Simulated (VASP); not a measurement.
B2H, 3 atoms in the cell. The typed cell holds 3 atoms: a = 2.687 Å, b = 2.687 Å, c = 2.713 Å, α = 90.00°, β = 90.00°, γ = 120.00°. 

```yaml
Program: VASP 6.6.1
Task: single point
Functional: r2SCAN
Potentials_or_basis: VASP PAW PBE potentials, release 64 (H, B)
Cutoff: 550 eV
k_mesh: 11 × 11 × 9
Occupations: gaussian, width 0.0196 eV
Spin: no spin polarisation
Dipole_correction: no
Further_INCAR_settings: ALGO = Normal; EDIFF = 1e-06; NBANDS = 10
```

Potentials or basis: VASP PAW PBE potentials, release 64 (H, B).

Run with:

```console
$ cat potpaw_PBE.64/H/POTCAR potpaw_PBE.64/B/POTCAR > POTCAR
$ cp INCAR.step1 INCAR
$ mpirun -np 1 vasp_std > vasp.out
$ cp INCAR.step2 INCAR
$ mpirun -np 1 vasp_std > vasp.out
```

Hardware: 1 thread of Intel(R) Xeon(R) Processor (Emerald Rapids), on a shared host.

**Question.** How long does it take, and how much memory?

**Answer.** It took 80 s on 1 thread of Intel(R) Xeon(R) Processor (Emerald Rapids), with other jobs on the host, peak memory 0.16 GiB. Counts: k points 180.
